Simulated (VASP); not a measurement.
# Rb2HgHF2 (P4/mmm) in VASP: notebook

Rb2HgHF2 is run at these levels: PBE+D3(BJ); tasks: single point, relaxation of cell and atoms.

Program: VASP 6.6.1. These are calculated values, not measurements. Logs are shortened: lines on timing, memory, paths and dates and some standing lists are left out, and cuts for length are marked.

### Step 1. The cell of the first run

Symmetry: P4/mmm, No. 123, tetragonal system. The conventional cell has a = 3.655 Å, b = 3.655 Å, c = 12.700 Å, α = 90.00°, β = 90.00°, γ = 90.00°. Within 3.2 Å of Rb (site symmetry 4mm) lie 1 F at 2.38 Å and 4 H at 3.10 Å. Within 3.0 Å of Hg (site symmetry 4/mmm) lie 2 F at 2.25 Å. Within 4.1 Å of H (site symmetry 4/mmm) lie 8 Rb at 3.10 Å and 4 H at 3.65 Å. F (site symmetry 4mm) has 1 Hg at 2.25 Å and 1 Rb at 2.38 Å within 3.0 Å.

### Step 2. Single point, PBE+D3(BJ)

File INCAR:

```
ALGO = Normal
EDIFF = 1E-6
ENCUT = 520
GGA = PE
ISIF = 2
ISMEAR = 0
IVDW = 12
LASPH = True
LCHARG = False
LREAL = False
LWAVE = False
NBANDS = 32
NELM = 100
PREC = Accurate
SIGMA = 0.1
```

File KPOINTS:

```
k-points
0
Gamma
  6 6 2
```

File POSCAR:

```
Rb2HgHF2
1.0
    3.6546036952      0.0000000000      0.0000000000
    0.0000000000      3.6546036952      0.0000000000
    0.0000000000      0.0000000000     12.6995954977
Rb Hg H F
2 1 1 2
Direct
    0.0000000000      0.0000000000      0.1354568201
    0.0000000000      0.0000000000      0.8645431799
    0.0000000000      0.0000000000      0.5000000000
    0.5000000000      0.5000000000      0.0000000000
    0.0000000000      0.0000000000      0.6769594416
    0.0000000000      0.0000000000      0.3230405584
```

Potentials or basis: VASP PAW PBE potentials, release 64 (Rb_sv, Hg, H, F).

On the command line:

```console
cat potpaw_PBE.64/Rb_sv/POTCAR potpaw_PBE.64/Hg/POTCAR potpaw_PBE.64/H/POTCAR potpaw_PBE.64/F/POTCAR > POTCAR
mpirun -np 1 vasp_std > vasp.out
```

OUTCAR:

```text
EDIFF = 1E-6
   ENCUT = 520
   GGA = PE
   ISIF = 2
   ISMEAR = 0
   IVDW = 12
   LASPH = True
   LREAL = False
   NELM = 100
   PREC = Accurate
 IVDW          = 12

 ion  position               nearest neighbor table
   1  0.000  0.000  0.135-   6 2.38   4 3.10   4 3.10   4 3.10   4 3.10   2 3.44   3 4.63   2 5.02
                             2 5.02   2 5.02   2 5.02
   2  0.000  0.000  0.865-   5 2.38   4 3.10   4 3.10   4 3.10   4 3.10   1 3.44   3 4.63   1 5.02
                             1 5.02   1 5.02   1 5.02
   3  0.000  0.000  0.500-   5 2.25   6 2.25   1 4.63   2 4.63
   4  0.500  0.500  0.000-   1 3.10   2 3.10   1 3.10   2 3.10   1 3.10   2 3.10   1 3.10   2 3.10

   5  0.000  0.000  0.677-   3 2.25   2 2.38
   6  0.000  0.000  0.323-   3 2.25   1 2.38

  LATTYP: Found a simple tetragonal cell.
 ALAT       =     3.6546036952
 C/A-ratio  =     3.4749583147

  Lattice vectors:

 A1 = (   3.6546036952,   0.0000000000,   0.0000000000)
 A2 = (   0.0000000000,   3.6546036952,   0.0000000000)
 A3 = (   0.0000000000,   0.0000000000,  12.6995954977)

Analysis of symmetry for initial positions (statically):
=====================================================================
 Subroutine PRICEL returns:
 Original cell was already a primitive cell.

 Routine SETGRP: Setting up the symmetry group for a
 simple tetragonal supercell.

 Subroutine GETGRP returns: Found 16 space group operations
 (whereof 16 operations were pure point group operations)
 out of a pool of 16 trial point group operations.

The static configuration has the point symmetry D_4h.

Analysis of symmetry for dynamics (positions and initial velocities):
=====================================================================
 Subroutine PRICEL returns:
 Original cell was already a primitive cell.

 Routine SETGRP: Setting up the symmetry group for a
 simple tetragonal supercell.

 Subroutine GETGRP returns: Found 16 space group operations
 (whereof 16 operations were pure point group operations)
 out of a pool of 16 trial point group operations.

The dynamic configuration has the point symmetry D_4h.

 Subroutine INISYM returns: Found 16 space group operations
 (whereof 16 operations are pure point group operations),
 and found     1 'primitive' translations

----------------------------------------------------------------------------------------

                                     Primitive cell

  volume of cell :     169.6174

  direct lattice vectors                    reciprocal lattice vectors
     3.654603695  0.000000000  0.000000000     0.273627480  0.000000000  0.000000000
     0.000000000  3.654603695  0.000000000     0.000000000  0.273627480  0.000000000
     0.000000000  0.000000000 12.699595498     0.000000000  0.000000000  0.078742665

  length of vectors
     3.654603695  3.654603695 12.699595498     0.273627480  0.273627480  0.078742665

  position of ions in fractional coordinates (direct lattice)
     0.000000000  0.000000000  0.135456820
     0.000000000  0.000000000  0.864543180
     0.000000000  0.000000000  0.500000000
     0.500000000  0.500000000  0.000000000
     0.000000000  0.000000000  0.676959442
     0.000000000  0.000000000  0.323040558

  ion indices of the primitive-cell ions
   primitive index   ion index
                 1           1
                 2           2
                 3           3
                 4           4
                 5           5
                 6           6

----------------------------------------------------------------------------------------

 KPOINTS: k-points

Automatic generation of k-mesh.
 Grid dimensions read from file:
 generate k-points for:    6    6    2

 Generating k-lattice:

  Cartesian coordinates                     Fractional coordinates (reciprocal lattice)
     0.045604580  0.000000000  0.000000000     0.166666667  0.000000000  0.000000000
     0.000000000  0.045604580  0.000000000     0.000000000  0.166666667  0.000000000
     0.000000000  0.000000000  0.039371333     0.000000000  0.000000000  0.500000000

  Length of vectors
     0.045604580  0.045604580  0.039371333

  Shift w.r.t. Gamma in fractional coordinates (k-lattice)
     0.000000000  0.000000000  0.000000000

 Subroutine IBZKPT returns following result:
 ===========================================

 Found     20 irreducible k-points:

 Following reciprocal coordinates:
            Coordinates               Weight
  0.000000  0.000000  0.000000      1.000000
  0.166667  0.000000  0.000000      4.000000
  0.333333  0.000000  0.000000      4.000000
  0.500000  0.000000  0.000000      2.000000
  0.166667  0.166667  0.000000      4.000000
  0.333333  0.166667  0.000000      8.000000
[... 12 lines left out ...]
  0.500000  0.333333  0.500000      4.000000
  0.500000  0.500000  0.500000      1.000000
   k-points           NKPTS =     20   k-points in BZ     NKDIM =     20   number of bands    NBANDS=     32
   number of dos      NEDOS =    301   number of ions     NIONS =      6
   total plane-waves  NPLWV =  75264
   dimension x,y,z NGX =    28 NGY =   28 NGZ =   96
   dimension x,y,z NGXF=    56 NGYF=   56 NGZF=  192
   ions per type =               2   1   1   2
   NGX,Y,Z   is equivalent  to a cutoff of  12.74, 12.74, 12.57 a.u.
   NGXF,Y,Z  is equivalent  to a cutoff of  25.47, 25.47, 25.13 a.u.
 SYSTEM =  unknown system
   PREC   = accura    normal or accurate (medium, high low for compatibility)
   ISTART =      0    job   : 0-new  1-cont  2-samecut
   ICHARG =      2    charge: 1-file 2-atom 10-const
   ISPIN  =      1    spin polarized calculation?
   LNONCOLLINEAR =      F non collinear calculations
   LSORBIT =      F    spin-orbit coupling
   LASPH  =      T    aspherical Exc in radial PAW
   ENCUT  =  520.0 eV  38.22 Ry    6.18 a.u.   6.80  6.80 23.61*2*pi/ulx,y,z
   NELM   =    100;   NELMIN=  2; NELMDL= -5     # of ELM steps
   EDIFF  = 0.1E-05   stopping-criterion for ELM
   LREAL  =      F    real-space projection
   EDIFFG = 0.1E-04   stopping-criterion for IOM
   NSW    =      0    number of steps for IOM
   IBRION =     -1    ionic relax: 0-MD 1-quasi-New 2-CG
   NFREE  =      0    steps in history (QN), initial steepest desc. (CG)
   ISIF   =      2    stress and relaxation
   ISYM   =      2    0-nonsym 1-usesym 2-fastsym
   POTIM  = 0.5000    time-step for ionic-motion
   TEBEG  =    0.0;   TEEND  =   0.0 temperature during run
   PSTRESS=    0.0 pullay stress
   NELECT =      45.0000    total number of electrons
   NUPDOWN=      -1.0000    fix difference up-down
   EMIN   =  10.00;   EMAX   =-10.00  energy-range for DOS
   EFERMI =   0.00;   METHOD = LEGACY
   ISMEAR =     0;   SIGMA  =   0.10  broadening in eV -4-tet -1-fermi 0-gaus
   EFERMI_NEDOS =   21; number of points for ismear=-14 and -15
   IALGO  =     38    algorithm
   IMIX   =      4    mixing-type and parameters
     AMIX     =   0.40;   BMIX     =  1.00
     AMIX_MAG =   1.60;   BMIX_MAG =  1.00
  volume/ion in A,a.u.               =      28.27       190.77
  Fermi-wavevector in a.u.,A,eV,Ry     =   1.051935  1.987869 15.055757  1.106567
  Thomas-Fermi vector in A             =   2.186998
   LORBIT       =      0    0 simple, 1 ext, 2 COOP (PROOUT), +10 PAW based schemes
   GGA     = PE    functional components
   LHFCALC =     F    Hartree Fock is set to
   AEXX    =    0.0000 exact exchange contribution
   IVDW    =    12    specifies the selected vdW correction
   LEPSILON=     F    determine dielectric tensor
   LRPA    =     F    only Hartree local field effects (RPA)
 non-spin polarized calculation
 Gauss-broadening in eV      SIGMA  =   0.10
  energy-cutoff  :      520.00
  volume of cell :      169.62
 maximum number of plane-waves:      4600
 NGX is ok and might be reduce to    28

 number of electron      44.9999987 magnetization

 Free energy of the ion-electron system (eV)
  ---------------------------------------------------
  ext. energy  EPLUGINS =         0.00000000
  ---------------------------------------------------
  free energy    TOTEN  =       -14.72696136 eV

  energy without entropy =      -14.71538845  energy(sigma->0) =      -14.72117491

 E-fermi :  -0.2298     XC(G=0):  -7.2045

 val. band max:       -0.2826935589   @ k =   0.3333   0.1667   0.0000
 cond. band min:      -0.2283887141   @ k =   0.3333   0.1667   0.5000
 fundamental gap:      0.0543048448
 Fermi energy:        -0.2297666428

 k-point     1 :       0.0000    0.0000    0.0000
  band No.  band energies     occupation
      1     -28.1443      2.00000
      2     -28.0739      2.00000
      3     -22.1749      2.00000
      4     -22.1215      2.00000
      5     -12.4710      2.00000
      6     -11.9164      2.00000
[... 24 lines left out ...]
     31       6.4984      0.00000
     32       7.3694      0.00000

 k-point     2 :       0.1667    0.0000    0.0000
  band No.  band energies     occupation
      1     -28.1255      2.00000
      2     -28.0559      2.00000
      3     -22.1692      2.00000
      4     -22.1160      2.00000
      5     -12.4372      2.00000
      6     -12.1538      2.00000
[... 24 lines left out ...]
     31       6.5930      0.00000
     32       6.6419      0.00000

 k-point     3 :       0.3333    0.0000    0.0000
  band No.  band energies     occupation
      1     -28.0876      2.00000
      2     -28.0194      2.00000
      3     -22.1577      2.00000
      4     -22.1050      2.00000
      5     -12.6004      2.00000
      6     -12.4679      2.00000
[... 24 lines left out ...]
     31       6.3073      0.00000
     32       6.4652      0.00000

 k-point     4 :       0.5000    0.0000    0.0000
  band No.  band energies     occupation
      1     -28.0684      2.00000
      2     -28.0010      2.00000
      3     -22.1518      2.00000
      4     -22.0993      2.00000
      5     -12.8003      2.00000
      6     -12.6571      2.00000
[... 514 lines left out ...]
     31       6.0797      0.00000
     32       6.2956      0.00000

 k-point    19 :       0.5000    0.3333    0.5000
  band No.  band energies     occupation
      1     -28.0145      2.00000
      2     -27.9488      2.00000
      3     -22.1343      2.00000
      4     -22.0857      2.00000
      5     -12.6753      2.00000
      6     -12.5574      2.00000
[... 24 lines left out ...]
     31       5.9127      0.00000
     32       6.2841      0.00000

 k-point    20 :       0.5000    0.5000    0.5000
  band No.  band energies     occupation
      1     -27.9962      2.00000
      2     -27.9311      2.00000
      3     -22.1292      2.00000
      4     -22.0804      2.00000
      5     -12.6321      2.00000
      6     -12.6321      2.00000
[... 24 lines left out ...]
     31       6.2955      0.00000
     32       6.2955      0.00000

------------------------ aborting loop because EDIFF is reached ----------------------------------------

 Edisp (eV)   -0.71418

 E8    (eV) :    -0.3409

  FORCE on cell =-STRESS in cart. coord.  units (eV):
  Direction    XX          YY          ZZ          XY          YZ          ZX
  --------------------------------------------------------------------------------------
  -------------------------------------------------------------------------------------
  Total       0.04505     0.04505     0.53247     0.00000     0.00000     0.00000
  in kB       0.42550     0.42550     5.02959     0.00000     0.00000     0.00000
  external pressure =        1.96 kB  Pullay stress =        0.00 kB

 VOLUME and BASIS-vectors are now :
 -----------------------------------------------------------------------------
  energy-cutoff  :      520.00
  volume of cell :      169.62
      direct lattice vectors                 reciprocal lattice vectors
     3.654603695  0.000000000  0.000000000     0.273627480  0.000000000  0.000000000
     0.000000000  3.654603695  0.000000000     0.000000000  0.273627480  0.000000000
     0.000000000  0.000000000 12.699595498     0.000000000  0.000000000  0.078742665

 POSITION                                       TOTAL-FORCE (eV/Angst)
 -----------------------------------------------------------------------------------
      0.00000      0.00000      1.72025         0.000000     -0.000000     -0.043242
      0.00000      0.00000     10.97935        -0.000000     -0.000000      0.043242
      0.00000      0.00000      6.34980         0.000000      0.000000      0.000000
      1.82730      1.82730      0.00000         0.000000      0.000000      0.000000
      0.00000      0.00000      8.59711        -0.000000      0.000000      0.040073
      0.00000      0.00000      4.10248         0.000000      0.000000     -0.040073
 -----------------------------------------------------------------------------------
    total drift:                               -0.000000      0.000000      0.000000

  FREE ENERGIE OF THE ION-ELECTRON SYSTEM (eV)
  ---------------------------------------------------
  free  energy   TOTEN  =       -15.4411421792 eV

  energy  without entropy=      -15.4295692673  energy(sigma->0) =      -15.43535572
```

Wall time 1.7 min (1 thread of Intel Xeon Platinum 8488C (Sapphire Rapids), shared host); peak memory 0.32 GiB.

What came out:

```
Free energy                : -15.4411 eV
Pressure                   : 0.2 GPa
Largest force              : 0.043 eV/Å
Band gap on the k mesh     : zero (an odd number of electrons rules out a gap without spin polarisation)
Dispersion energy per atom : -0.119 eV
```

Forces on the atoms (eV/Å):
```
Rb   0.000  0.000 -0.043
Rb   0.000  0.000  0.043
Hg   0.000  0.000  0.000
H    0.000  0.000  0.000
F    0.000  0.000  0.040
F    0.000  0.000 -0.040
```

Stress tensor (GPa, compression positive):
```
0.04 0.00 0.00
0.00 0.04 0.00
0.00 0.00 0.50
```

Caveat: spin-orbit coupling is left out, which moves the levels of the heavy elements; an odd number of electrons without spin polarisation forces a metal; a magnetic or distorted state may lie lower.

### Step 3. Relaxation of cell and atoms, PBE+D3(BJ)

This run uses another cell than the first one, of 18.03 Å³/atom.

File INCAR:

```
ALGO = Normal ; EDIFF = 1E-7
EDIFFG = -0.04 ; ENCUT = 600
GGA = PE ; IBRION = 2
ISIF = 3 ; ISMEAR = 0
IVDW = 12 ; LASPH = T
LCHARG = F ; LREAL = F
LWAVE = F ; NELM = 100
NSW = 90 ; PREC = Accurate
SIGMA = 0.1
```

KPOINTS is that of step 2.

File POSCAR:

```
Rb2HgHF2
1.0
    2.9246764300      0.0000000000      0.0000000000
    0.0000000000      2.9246764300      0.0000000000
    0.0000000000      0.0000000000     12.6460272700
Rb Hg H F
2 1 1 2
Direct
    0.0000000000      0.0000000000      0.1212190900
    0.0000000000      0.0000000000      0.8787809100
    0.0000000000      0.0000000000      0.5000000000
    0.5000000000      0.5000000000      0.0000000000
    0.0000000000      0.0000000000      0.6510414000
    0.0000000000      0.0000000000      0.3489586000
```

Potentials or basis: VASP PAW PBE potentials, release 64 (Rb_sv, Hg, H, F).

On the command line:

```console
cat potpaw_PBE.64/Rb_sv/POTCAR potpaw_PBE.64/Hg/POTCAR potpaw_PBE.64/H/POTCAR potpaw_PBE.64/F/POTCAR > POTCAR
mpirun -np 1 vasp_std > vasp.out
```

It took 9.5 min on 1 thread of Intel Xeon Platinum 8488C (Sapphire Rapids), shared host; peak memory 0.31 GiB.

Results (log left out):

* Free energy: -15.2950 eV
* Relaxed volume: 26.04 Å³/atom
* Relaxed cell: a = 3.504 Å, b = 3.504 Å, c = 12.727 Å, α = 90.00°, β = 90.00°, γ = 90.00°
* Space group after relaxing (to 0.1 Å): P4/mmm (No. 123)
* Energy gained by relaxing: 621.2 meV/atom
* Ionic steps: 12
* Pressure after relaxing: 0.0 GPa
* Largest force after relaxing: 0.036 eV/Å
* Band gap on the k mesh: zero (an odd number of electrons rules out a gap without spin polarisation)
* Dispersion energy per atom: -0.130 eV

Forces on the atoms (eV/Å):
```
Rb   0.000  0.000 -0.036
Rb   0.000  0.000  0.036
Hg   0.000  0.000  0.000
H    0.000  0.000  0.000
F    0.000  0.000  0.031
F    0.000  0.000 -0.031
```

Step by step:
```
step  energy change (eV)  largest force (eV/Å)  pressure (GPa)  volume (Å³)
   1              0.0000                4.8025           17.56       108.17
   2             -2.0756                1.2710           -1.32       142.09
   3             -2.0956                1.3557           -0.04       136.20
   4             -3.4576                0.8016           -0.34       146.51
   5             -3.6980                0.5267            0.87       152.96
   6             -3.7143                0.1389            0.47       151.58
   7             -3.7147                0.2129            0.54       151.87
   8             -3.7229                0.0936            0.13       154.20
   9             -3.7244                0.0304           -0.13       155.71
  10             -3.7267                0.0497           -0.02       156.31
  11             -3.7267                0.0494           -0.03       156.30
  12             -3.7272                0.0361           -0.03       156.27
```

Final structure:
```
Rb Hg H F
1.0
     3.50407    0.00000    0.00000
     0.00000    3.50407    0.00000
     0.00000    0.00000   12.72697
Rb Hg H F
2 1 1 2
Direct
  0.00000 0.00000 0.13619
  0.00000 0.00000 0.86381
  0.00000 0.00000 0.50000
  0.50000 0.50000 0.00000
  0.00000 0.00000 0.67711
  0.00000 0.00000 0.32289
```

Levels at points of the mesh, in eV from the Fermi level:
```tsv
k point	band 18	band 19	band 20	band 21	band 22	band 23	band 24	band 25	band 26	band 27
(0.00, 0.00, 0.00)	-3.25	-2.81	-2.81	-2.59	-2.59	-0.62	1.09	2.80	3.52	4.06
(0.50, 0.00, 0.00)	-3.49	-3.07	-2.75	-2.55	-2.33	0.43	1.74	2.47	3.77	4.65
(0.50, 0.50, 0.00)	-3.30	-2.98	-2.96	-2.96	-2.19	2.07	2.14	3.26	3.26	3.73
(0.00, 0.00, 0.50)	-3.08	-2.80	-2.80	-2.59	-2.59	-0.62	1.14	2.72	3.52	4.06
(0.50, 0.00, 0.50)	-3.47	-3.12	-2.75	-2.55	-2.31	0.51	1.74	2.41	3.78	4.65
(0.50, 0.50, 0.50)	-3.29	-2.97	-2.97	-2.94	-2.19	2.12	2.14	3.29	3.29	4.15
```

Caveat: the volume moved by over 15 % at a fixed basis, so the end points are rough; spin-orbit coupling is left out, which moves the levels of the heavy elements; an odd number of electrons without spin polarisation forces a metal; a magnetic or distorted state may lie lower.

The gap in the log of VASP goes by the Fermi energy; the results here count the filled bands.